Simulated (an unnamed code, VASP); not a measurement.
# One calculation of BAs, two programs

File POSCAR:

```
BAs
1.0
    0.0000000000      2.3885000000      2.3885000000
    2.3885000000      0.0000000000      2.3885000000
    2.3885000000      2.3885000000      0.0000000000
B As
1 1
Direct
    0.0000000000      0.0000000000      0.0000000000
    0.2290663596      0.2709336404      0.2290663596
```

Contents of INCAR.step1:

```
  PREC = Accurate
  ENCUT = 550
  ISMEAR = 0
  SIGMA = 0.01
  LREAL = F
  LASPH = T
  NELM = 120
  NBANDS = 11
  GGA = PE
  ALGO = Normal
  EDIFF = 1E-5
  LWAVE = T
  LCHARG = F
  GGA_COMPAT = F
```

INCAR.step2

```
  PREC = Accurate
  ENCUT = 550
  EDIFF = 1E-6
  ISMEAR = 0
  SIGMA = 0.01
  LREAL = F
  LASPH = T
  NELM = 120
  ALGO = Normal
  ISIF = 2
  LWAVE = F
  LCHARG = F
  METAGGA = R2SCAN
  LMIXTAU = T
  NBANDS = 11
  ISTART = 1
  GGA_COMPAT = F
```

The input KPOINTS:

```
regular mesh
0
Gamma
  6 6 6
```

Input for the unnamed code:

```yaml
crystal:
  lattice:
    - [0.0, 2.3885, 2.3885]
    - [2.3885, 0.0, 2.3885]
    - [2.3885, 2.3885, 0.0]
  atoms:
    - { symbol: B, position: [0.0, 0.0, 0.0] }
    - { symbol: As, position: [0.22906635963994137, 0.2709336403600586, 0.22906635963994137] }
kpoints:
  mp_grid:
    grid: [6, 6, 6]
hamiltonian:
  xc: r2scan
scf:
  occupations:
    method: fixed
output:
  forces: true
```

Alike in both runs: task single point; functional r2SCAN; k mesh 6 × 6 × 6; no spin polarisation.

```csv
,VASP,unnamed code
version,VASP 6.6.1,unnamed code
potentials or method,"VASP PAW PBE potentials, release 64 (B, As)","plane waves, PAW"
plane-wave cutoff (eV),550,500
occupations,"gaussian, width 0.01 eV",fixed
valence electrons in the cell,8,18
```

The unnamed code gave:

| Property | Result |
| --- | --- |
| rms of the force components (eV/Å) | 0.978 |

Task: Estimate VASP's values.

Result: rms of the force components (eV/Å): 0.988.

VASP's potentials were made for PBE, not for r2SCAN. Atom by atom the forces differ by 0.010 eV/Å (rms over components). VASP's potentials hold 8 valence electrons a cell and the unnamed code's 18, so a difference there can come from the potentials and not from the codes.
